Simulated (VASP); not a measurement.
# BN (P6_3mc) in VASP: notebook, part 2 of 2

VASP 6.6.1. Earlier steps stand in the parts before.

### Step 4. Single point, PBE+D4

Input file INCAR:

```
ALGO     = Normal         # electronic algorithm
EDIFF    = 1E-6           # SCF threshold, eV
ENCUT    = 600            # plane-wave cutoff, eV
GGA      = PE             # functional
GGA_COMPAT= F            
ISIF     = 2              # what is computed and relaxed
ISMEAR   = 0              # smearing method
IVDW     = 13             # dispersion correction
LASPH    = T              # aspherical terms in the spheres
LCHARG   = F              # write CHGCAR
LREAL    = F              # projectors in reciprocal space
LWAVE    = F              # write WAVECAR
NBANDS   = 16             # bands
NELM     = 120            # most SCF steps
PREC     = Accurate       # precision mode
SIGMA    = 0.05           # smearing width, eV
```

Input file KPOINTS:

```
k-points
0
Gamma
  12 12 6
```

Input file POSCAR:

```
BN
1.0
    2.5360000000      0.0000000000      0.0000000000
   -1.2680000000      2.1962400000      0.0000000000
    0.0000000000      0.0000000000      4.1990000000
B N
2 2
Direct
    0.6666666667      0.3333333333      0.0000000000
    0.3333333333      0.6666666667      0.5000000000
    0.6666666667      0.3333333333      0.3750000000
    0.3333333333      0.6666666667      0.8750000000
```

Potentials or basis: VASP PAW PBE potentials, release 64 (B, N).

Command:

```bash
$ cat potpaw_PBE.64/B/POTCAR potpaw_PBE.64/N/POTCAR > POTCAR
$ mpirun -np 1 vasp_std > vasp.out
```

OUTCAR:

```text
EDIFF = 1E-6
   ENCUT = 600
   GGA = PE
   ISIF = 2
   ISMEAR = 0
   IVDW = 13
   LASPH = T
   LREAL = F
   NELM = 120
   PREC = Accurate

 ion  position               nearest neighbor table
   1  0.667  0.333  0.000-   4 1.56   4 1.56   4 1.56   3 1.57
   2  0.333  0.667  0.500-   3 1.56   3 1.56   3 1.56   4 1.57
   3  0.667  0.333  0.375-   2 1.56   2 1.56   2 1.56   1 1.57
   4  0.333  0.667  0.875-   1 1.56   1 1.56   1 1.56   2 1.57

  LATTYP: Found a hexagonal cell.
 ALAT       =     2.5360000000
 C/A-ratio  =     1.6557570978

  Lattice vectors:

 A1 = (   2.5360000000,   0.0000000000,   0.0000000000)
 A2 = (  -1.2680000000,   2.1962400000,   0.0000000000)
 A3 = (   0.0000000000,   0.0000000000,   4.1990000000)

Analysis of symmetry for initial positions (statically):
=====================================================================
 Subroutine PRICEL returns:
 Original cell was already a primitive cell.

 Routine SETGRP: Setting up the symmetry group for a
 hexagonal supercell.

[... 174 lines left out ...]
 val. band max:        7.6800907878   @ k =   0.0000   0.0000   0.0000
 cond. band min:      12.8796305279   @ k =   0.3333   0.3333   0.0000
 fundamental gap:      5.1995397401
 Fermi energy:         7.9742019373

 k-point     1 :       0.0000    0.0000    0.0000
  band No.  band energies     occupation
      1     -12.8384      2.00000
      2      -8.6449      2.00000
      3      -3.3279      2.00000
      4       5.5457      2.00000
      5       5.5457      2.00000
      6       7.4317      2.00000
[... 433 lines left out ...]
      3      -1.1999      2.00000
      4       0.2551      2.00000
      5       1.6661      2.00000
      6       3.3480      2.00000
[... 8 lines left out ...]
     15      23.8543      0.00000
     16      24.1346      0.00000

 [... further k-points ...]

------------------------ aborting loop because EDIFF is reached ----------------------------------------

  DFT-D4 for vdW energy calculation

  Edisp (eV):   -0.96180

  FORCE on cell =-STRESS in cart. coord.  units (eV):
  Direction    XX          YY          ZZ          XY          YZ          ZX
  --------------------------------------------------------------------------------------
  -------------------------------------------------------------------------------------
  Total       0.39176     0.39176     0.21302     0.00000     0.00000     0.00000
  in kB      26.83808    26.83807    14.59359     0.00000     0.00000     0.00000
  external pressure =       22.76 kB  Pullay stress =        0.00 kB

 VOLUME and BASIS-vectors are now :
 -----------------------------------------------------------------------------
  energy-cutoff  :      600.00
  volume of cell :       23.39
      direct lattice vectors                 reciprocal lattice vectors
     2.536000000  0.000000000  0.000000000     0.394321767  0.227661822  0.000000000
    -1.268000000  2.196240000  0.000000000     0.000000000  0.455323644  0.000000000
     0.000000000  0.000000000  4.199000000     0.000000000  0.000000000  0.238151941

 POSITION                                       TOTAL-FORCE (eV/Angst)
 -----------------------------------------------------------------------------------
      1.26800      0.73208      0.00000        -0.000000      0.000000      0.054995
     -0.00000      1.46416      2.09950        -0.000000      0.000000      0.054995
      1.26800      0.73208      1.57462        -0.000000      0.000000     -0.054995
     -0.00000      1.46416      3.67413         0.000000     -0.000000     -0.054995
 -----------------------------------------------------------------------------------
    total drift:                                0.000000     -0.000000     -0.000241

  FREE ENERGIE OF THE ION-ELECTRON SYSTEM (eV)
  ---------------------------------------------------
  free  energy   TOTEN  =       -35.7881498216 eV

  energy  without entropy=      -35.7881498216  energy(sigma->0) =      -35.78814982
```

OSZICAR:

```text
N       E                     dE             d eps       ncg     rms          rms(c)
DAV:   1     0.467989236462E+02    0.46799E+02   -0.90869E+03  2432   0.109E+03
DAV:   2    -0.341740551406E+02   -0.80973E+02   -0.75139E+02  3440   0.261E+02
DAV:   3    -0.367981437352E+02   -0.26241E+01   -0.26165E+01  2928   0.435E+01
DAV:   4    -0.368051072628E+02   -0.69635E-02   -0.69621E-02  2888   0.245E+00
DAV:   5    -0.368051251918E+02   -0.17929E-04   -0.17929E-04  2824   0.118E-01    0.955E+00
DAV:   6    -0.349979982874E+02    0.18071E+01   -0.22426E+00  3128   0.144E+01    0.453E+00
DAV:   7    -0.348553905259E+02    0.14261E+00   -0.33953E-01  3144   0.478E+00    0.275E+00
DAV:   8    -0.348272845383E+02    0.28106E-01   -0.53454E-02  2800   0.190E+00    0.261E-01
DAV:   9    -0.348260627939E+02    0.12217E-02   -0.19918E-03  2832   0.584E-01    0.138E-01
DAV:  10    -0.348263414513E+02   -0.27866E-03   -0.50066E-04  2896   0.181E-01    0.259E-02
DAV:  11    -0.348263467671E+02   -0.53157E-05   -0.32762E-05  3024   0.579E-02    0.148E-02
DAV:  12    -0.348263478393E+02   -0.10722E-05   -0.57514E-06  2912   0.247E-02    0.223E-03
DAV:  13    -0.348263479322E+02   -0.92949E-07   -0.16784E-07  1224   0.426E-03
   1 F= -.35788150E+02 E0= -.35788150E+02  d E =-.613838E-19
```

It took 40 s on 1 thread of Intel Xeon 8481C, shared host; peak memory 0.15 GiB.

Results:

| Quantity | Value |
| --- | --- |
| Free energy | -35.7881 eV |
| Pressure | 2.3 GPa |
| Largest force | 0.055 eV/Å |
| Band gap on the k mesh | 5.20 eV (least direct gap 8.35 eV) |
| Dispersion energy per atom | -0.240 eV |

Forces in eV/Å, atoms in the order of the input:
```
B    0.000  0.000  0.055
B    0.000  0.000  0.055
N    0.000  0.000 -0.055
N    0.000  0.000 -0.055
```

### Step 5. The runs side by side

```csv
cell,gap on the mesh (eV),pressure (GPa),largest force (eV/Å)
"a = 2.519, b = 2.519, c = 4.256 Å, angles 90.0, 90.0, 120.0°, 4 atoms",5.13,2.5,0.07
"a = 2.502, b = 2.502, c = 4.313 Å, angles 90.0, 90.0, 120.0°, 4 atoms",5.05,3.1,0.04
"a = 2.536, b = 2.536, c = 4.199 Å, angles 90.0, 90.0, 120.0°, 4 atoms",5.20,2.3,0.05
```

Alike in all rows: task single point; level PBE+D4; potentials or basis VASP PAW PBE potentials, release 64 (B, N); no spin polarisation; k mesh 12 × 12 × 6; cutoff (eV) 600; smearing gaussian 0.05 eV.

Caveats: the stress differs along the axes, from -12 to 9 GPa (at least some runs); the stress differs along the axes, from -24 to 17 GPa (at least some runs).

Total energies depend on the potentials used, so only differences within one code and one set of settings carry meaning.
